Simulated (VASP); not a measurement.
Set up this calculation in VASP 6.6.1, as the native input.

```
Task                   : relaxation of shape and atoms at fixed volume
Functional             : PBEsol
Potentials or basis    : VASP PAW PBE potentials, release 64 (Ac, C)
Cutoff                 : 600 eV
k mesh                 : 8 × 8 × 6
Occupations            : gaussian, width 0.05 eV
Spin                   : no spin polarisation
Dipole correction      : no
Further INCAR settings : ALGO = Normal; EDIFF = 1e-07; IBRION = 2; EDIFFG = -0.01; NSW = 60; ISIF = 4
```

The structure of AcC lies in POSCAR:

```
AcC
1.0
    4.4134136412      0.0000000000      0.0000000000
   -2.2067068206      3.8221283307      0.0000000000
    0.0000000000      0.0000000000      6.0148022137
Ac C
2 2
Direct
    0.6666666667      0.3333333333      0.0627104210
    0.3333333333      0.6666666667      0.5627104210
    0.6666666667      0.3333333333      0.5624895790
    0.3333333333      0.6666666667      0.0624895790
```

One way to write it, as run:

INCAR

```
SYSTEM = AcC
ALGO = Normal
EDIFF = 1E-7
EDIFFG = -0.01
ENCUT = 600
GGA = PS
GGA_COMPAT = .False.
IBRION = 2
ISIF = 4
ISMEAR = 0
LASPH = .True.
LCHARG = .False.
LMAXMIX = 6
LREAL = .False.
LWAVE = .False.
NELM = 200
NELMIN = 4
NSW = 60
PREC = Accurate
SIGMA = 0.05
```

KPOINTS

```
k-points
0
Gamma
  8 8 6
  0 0 0
```

Potentials or basis: VASP PAW PBE potentials, release 64 (Ac, C).

The run is started by

```bash
$ cat potpaw_PBE.64/Ac/POTCAR potpaw_PBE.64/C/POTCAR > POTCAR
$ mpirun -np 1 vasp_std > vasp.out
```

Results of the run:

The energy gained by relaxing is 0.0 meV/atom, the ionic steps are 2 and the pressure after relaxing is -1.3 GPa. The band gap on the k mesh is zero (bands 15 and 16 overlap by 1.84 eV).

Caveat: the PAW data sets were made with another functional, which shifts forces and pressure a little; spin-orbit coupling is left out, which moves the levels of the heavy elements.

Run time: 4.4 min on 1 thread of Intel Xeon 8259CL (shared host), peak memory 0.32 GiB.
